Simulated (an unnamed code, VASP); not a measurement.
**One calculation of Pt, two programs**

```
Pt
1.0
     2.55362    0.00000    0.00000
    -1.27681    2.57012    0.00000
     0.00000    0.00000    4.79213
Pt
2
Direct
  0.66667 0.33333 0.75000
  0.33333 0.66667 0.25000
```

Change from the starting cell: strain -0.0750 x Voigt [1, -1, 0, 0, 0, 0], atoms carried along.

Alike in both runs: task single point; functional r2SCAN; k mesh 18 × 18 × 10; occupations gaussian, width 0.15 eV; no spin polarisation.

```csv
,VASP,unnamed code
version,VASP 6.6.1,unnamed code
potentials or method,"VASP PAW PBE potentials, release 64 (Pt)","scalar-relativistic, plane waves, PAW"
plane-wave cutoff (eV),520,500
valence electrons in the cell,20,36
```

The unnamed code gave:

- gap on the k mesh at the Fermi level (eV): none
- pressure (GPa): 0.7
- traceless stress, the component that is largest in VASP (GPa): 24.05
- rms of the force components (eV/Å): 0.007

What did VASP give for the same quantities?

gap on the k mesh at the Fermi level (eV): none; pressure (GPa): 1.3; traceless stress, the component that is largest in VASP (GPa): 24.38; rms of the force components (eV/Å): 0.009.

VASP's potentials were made for PBE, not for r2SCAN. Atom by atom the forces differ by 0.002 eV/Å (rms over components). A gap of «none» marks a metal or a gap that the smearing closes. VASP's potentials hold 20 valence electrons a cell and the unnamed code's 36, so a difference there can come from the potentials and not from the codes.

Spin-orbit coupling is off throughout.

How long it took:

|  | VASP | unnamed code |
| --- | --- | --- |
| wall time | not given | 63 s |
| run on | 1 core | 1 thread |
| processor | virtual AMD Turin | Intel Xeon at 2.5 GHz (Skylake/Cascade Lake) |
| launch command | `mpirun -np 1 vasp_std > vasp.out` | `dft run input.yaml --threads 1 --pin off --max-ram 2560MiB --backend cpu --events-out ev --progress --plain --runs-dir out` |

Each run was timed once on a shared host, so it is rough. A run may also have computed things that aren't shown. The unnamed code was a development build. These times show the scale of the cost.
